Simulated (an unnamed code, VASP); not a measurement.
**One calculation of CdI2, two programs**

```xyz
3
Lattice="4.3272 0.0000 0.0000 -2.1636 3.7475 0.0000 0.0000 0.0000 6.9935" Properties=species:S:1:pos:R:3 pbc="T T T"
I     2.1636    1.2492    5.2507
I     0.0000    2.4983    1.7428
Cd    0.0000    0.0000    0.0000
```

Change from the starting cell: volume scaled by 1.06.

Alike in both runs: task single point; functional PBEsol; k mesh 7 × 7 × 4; occupations fermi-dirac, width 0.05 eV; no spin polarisation.

|  | VASP | unnamed code |
| --- | --- | --- |
| version | VASP 6.6.1 | unnamed code |
| potentials or method | VASP PAW PBE potentials, release 64 (I, Cd), cutoff 500 eV | all-electron LAPW, scalar-relativistic |

```tsv
	VASP	unnamed code	unnamed code less VASP
gap on the k mesh at the Fermi level (eV)	2.19	2.19	+0.009
least direct gap on the mesh (eV)	2.29	2.31	+0.016
pressure (GPa)	-2.0	-2.1	-0.09
traceless stress, the component that is largest in VASP (GPa)	0.15	0.16	+0.007
rms of the force components (eV/Å)	0.170	0.179	+0.0092
```

VASP's potentials were made for PBE, not for PBEsol. Atom by atom the forces differ by 0.009 eV/Å (rms over components). The unnamed code ran all-electron here, and VASP with PAW potentials.

Spin-orbit coupling is off throughout.

Run times:

|  | VASP | unnamed code |
| --- | --- | --- |
| wall time | not given | 10 s |
| run on | 1 core | 2 threads |
| processor | Intel Xeon Platinum 8259CL (Skylake/Cascade Lake) | Arm Neoverse V1 |
| launch command | `mpirun -np 1 vasp_std > vasp.out` | `dft run input.yaml --threads 2 --pin off --max-ram 8192MiB --backend cpu --events-out ev --progress --plain --runs-dir out` |

Each time is that of a single run on a shared host, so it is rough. A time includes anything else that the run computed. The unnamed code was a development build. These times show the scale of the cost.
